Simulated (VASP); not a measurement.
Rb2Ag3, 5 atoms in the cell. It takes space group P-62m (No. 189, hexagonal). Conventional cell: a = 5.082 Å, b = 5.082 Å, c = 7.088 Å, α = 90.00°, β = 90.00°, γ = 120.00°. Within 3.7 Å of Rb (site symmetry 3m) lie 6 Ag at 2.58 to 3.63 Å and 2 Rb at 3.49 to 3.60 Å. Within 3.4 Å of Ag (site symmetry m2m) lie 2 Rb at 2.58 Å and 6 Ag at 2.77 to 3.30 Å. The cell was generated, and may not be a known phase.

| Item | Value |
| --- | --- |
| Program | VASP 6.6.1 |
| Task | relaxation of cell and atoms |
| Functional | PBE |
| Potentials or basis | VASP PAW PBE potentials, release 64 (Rb_sv, Ag) |
| Cutoff | 600 eV |
| k mesh | 6 × 6 × 4 |
| Occupations | gaussian, width 0.1 eV |
| Spin | no spin polarisation |
| Dipole correction | no |
| Further INCAR settings | ALGO = Fast; EDIFF = 1e-06; IBRION = 2; EDIFFG = -0.04; NSW = 90; ISIF = 3 |

Potentials or basis: VASP PAW PBE potentials, release 64 (Rb_sv, Ag).

The run is started by

```bash
$ cat potpaw_PBE.64/Rb_sv/POTCAR potpaw_PBE.64/Ag/POTCAR > POTCAR
$ mpirun -np 1 vasp_std > vasp.out
```

Hardware: 1 thread of Intel(R) Xeon(R) 6975P-C (Granite Rapids), on a shared host.

Task: Estimate the wall time of this run.

Result: It took 39 min on 1 thread of Intel(R) Xeon(R) 6975P-C (Granite Rapids), with other jobs on the host, peak memory 0.41 GiB. Counts: scf iterations 431, k points 21, ion steps 33.
